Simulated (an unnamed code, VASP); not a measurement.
# CsTl3Au3: VASP beside the unnamed code

INCAR

```
  PREC = Accurate
  ENCUT = 600
  EDIFF = 1E-6
  ISMEAR = 0
  SIGMA = 0.1
  LREAL = F
  LASPH = T
  NELM = 60
  ALGO = Fast
  ISIF = 3
  LWAVE = F
  LCHARG = F
  GGA = PE
  IBRION = 2
  NSW = 100
  EDIFFG = -0.01
```

File KPOINTS:

```
Automatic mesh
0
Gamma
  6 6 6
```

The input POSCAR:

```
CsTl3Au3
1.0
    6.2771151674      0.0000000000      0.0000000000
    0.0000000000      6.2771151674      0.0000000000
    0.0000000000      0.0000000000      6.2771151674
Cs Tl Au
1 3 3
Direct
    0.5000000000      0.5000000000      0.5000000000
    0.0000000000      0.5000000000      0.5000000000
    0.5000000000      0.5000000000      0.0000000000
    0.5000000000      0.0000000000      0.5000000000
    0.0000000000      0.5000000000      0.0000000000
    0.5000000000      0.0000000000      0.0000000000
    0.0000000000      0.0000000000      0.5000000000
```

Input for the unnamed code:

```yaml
crystal:
  lattice:
    - [6.2771151674, 0.0, 0.0]
    - [0.0, 6.2771151674, 0.0]
    - [0.0, 0.0, 6.2771151674]
  atoms:
    - { symbol: Cs, position: [0.5, 0.5, 0.5] }
    - { symbol: Tl, position: [0.0, 0.5, 0.5] }
    - { symbol: Tl, position: [0.5, 0.5, 0.0] }
    - { symbol: Tl, position: [0.5, 0.0, 0.5] }
    - { symbol: Au, position: [0.0, 0.5, 0.0] }
    - { symbol: Au, position: [0.5, 0.0, 0.0] }
    - { symbol: Au, position: [0.0, 0.0, 0.5] }
basis:
  ecutwfc: 420
kpoints:
  mp_grid: { grid: [6, 6, 6] }
hamiltonian:
  xc: pbe
scf:
  occupations: { method: gaussian, width: 0.1 }
output:
  forces: true
  stress: true
  eigenvalues: true
relax:
  adjacent_minimum: "off"
  f_tol: 0.01
  max_steps: 80
  cell: { stress_tol: 0.05 }
```

Change from the starting cell: species swapped into the Ce3GaBr3 type (Pm-3m, No. 221).

Alike in both runs: task relaxation of cell and atoms; functional PBE; k mesh 6 × 6 × 6; occupations gaussian, width 0.1 eV; no spin polarisation.

```csv
,VASP,unnamed code
version,VASP 6.6.1,unnamed code
potentials or method,"VASP PAW PBE potentials, release 64 (Cs_sv, Tl_d, Au)","scalar-relativistic, plane waves, PAW"
plane-wave cutoff (eV),600,420
valence electrons in the cell,81,105
```

VASP gave:

- gap on the k mesh at the Fermi level, each at its own relaxed structure (eV): none
- relaxed volume (Å³/atom): 35.58
- relaxed length of the cell vector where the two differ most in proportion (Å): 6.292

Which values does the unnamed code return?

gap on the k mesh at the Fermi level, each at its own relaxed structure (eV): none; relaxed volume (Å³/atom): 35.33; relaxed length of the cell vector where the two differ most in proportion (Å): 6.277.

A gap of «none» marks a metal or a gap that the smearing closes. VASP's potentials hold 81 valence electrons a cell and the unnamed code's 105, so a difference there can come from the potentials and not from the codes.

Neither program's run includes spin-orbit coupling.

Time and hardware:

- unnamed code: 74 s of wall time on 1 thread of an Arm Neoverse N1, started by `dft run input.yaml --threads 1 --pin off --max-ram 2048MiB --backend cpu --events-out ev --progress --plain --runs-dir out`.

Each time is that of a single run on a host shared with other jobs, which can slow it. The unnamed code's time covers its whole relaxation, of 2 steps. The unnamed code was a development build.
